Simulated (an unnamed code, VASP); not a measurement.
**One calculation of NaI, two programs**

POSCAR

```
NaI
1.0
    4.0350687143     -0.0216301256     -0.0216301256
   -0.0216301256      4.0350687143     -0.0216301256
   -0.0216301256     -0.0216301256      4.0350687143
Na I
1 1
Direct
    0.0000000000      0.0000000000      0.0000000000
    0.5000000000      0.5000000000      0.5000000000
```

File INCAR.step1:

```
PREC = Accurate ; ENCUT = 520
ISMEAR = 0 ; SIGMA = 0.01
LREAL = False ; LASPH = True
NELM = 80 ; NBANDS = 14
GGA = PE ; ALGO = Normal
EDIFF = 1E-4 ; LWAVE = True
LCHARG = False
```

INCAR.step2

```
PREC = Accurate ; ENCUT = 520
EDIFF = 1E-7 ; ISMEAR = 0
SIGMA = 0.01 ; LREAL = False
LASPH = True ; NELM = 80
ALGO = Normal ; ISIF = 2
LWAVE = False ; LCHARG = False
METAGGA = R2SCAN ; LMIXTAU = True
NBANDS = 14 ; ISTART = 1
```

The input KPOINTS:

```
regular mesh
0
Gamma
  6 6 6
```

Input for the unnamed code:

```yaml
crystal:
  lattice:
    - [4.0350687143, -0.0216301256, -0.0216301256]
    - [-0.0216301256, 4.0350687143, -0.0216301256]
    - [-0.0216301256, -0.0216301256, 4.0350687143]
  atoms:
    - { symbol: Na, position: [0.0, 0.0, 0.0] }
    - { symbol: I, position: [0.5, 0.5, 0.5] }
kpoints:
  mp_grid: { grid: [6, 6, 6] }
  band_path:
    path:
      - [0.0, 0.0, 0.0]
      - [0.0, 0.5, 0.0]
      - [0.5, 0.5, 0.0]
      - [0.5, 0.5, 0.5]
      - [0.0, 0.5, 0.5]
    npoints: 1
hamiltonian:
  xc: r2scan
scf:
  occupations: { method: fixed }
  n_extra_bands: 4
output:
  forces: true
  stress: true
  eigenvalues: true
  write_density: true
  write_potential: true
  elf: true
  volumetric_format: npy
```

Change from the starting cell: epitaxial_111 strain +0.4%.

Alike in both runs: task single point; functional r2SCAN; k mesh 6 × 6 × 6; no spin polarisation.

|  | VASP | unnamed code |
| --- | --- | --- |
| version | VASP 6.6.1 | unnamed code |
| potentials or method | VASP PAW PBE potentials, release 64 (Na_pv, I) | plane waves, PAW |
| plane-wave cutoff (eV) | 520 | 500 |
| occupations | gaussian, width 0.01 eV | fixed |
| valence electrons in the cell | 14 | 26 |

|  | VASP | unnamed code | unnamed code less VASP |
| --- | --- | --- | --- |
| gap on the k mesh at the Fermi level (eV) | 3.08 | 3.07 | -0.014 |
| pressure (GPa) | 0.0 | 0.1 | +0.04 |

VASP's potentials were made for PBE, not for r2SCAN. VASP's potentials hold 14 valence electrons a cell and the unnamed code's 26, so a difference there can come from the potentials and not from the codes.

Spin-orbit coupling is off throughout.

How long it took:

- unnamed code: 3.9 s of wall time on 4 threads of an Arm Neoverse N1, started by `dft run input.yaml --threads 4 --pin off --max-ram 3686MiB --backend cpu --events-out ev --progress --plain --runs-dir out`.

Each run was timed once on a shared host, so it is rough. A time includes anything else that the run computed. The unnamed code was a development build. These times show the scale of the cost.
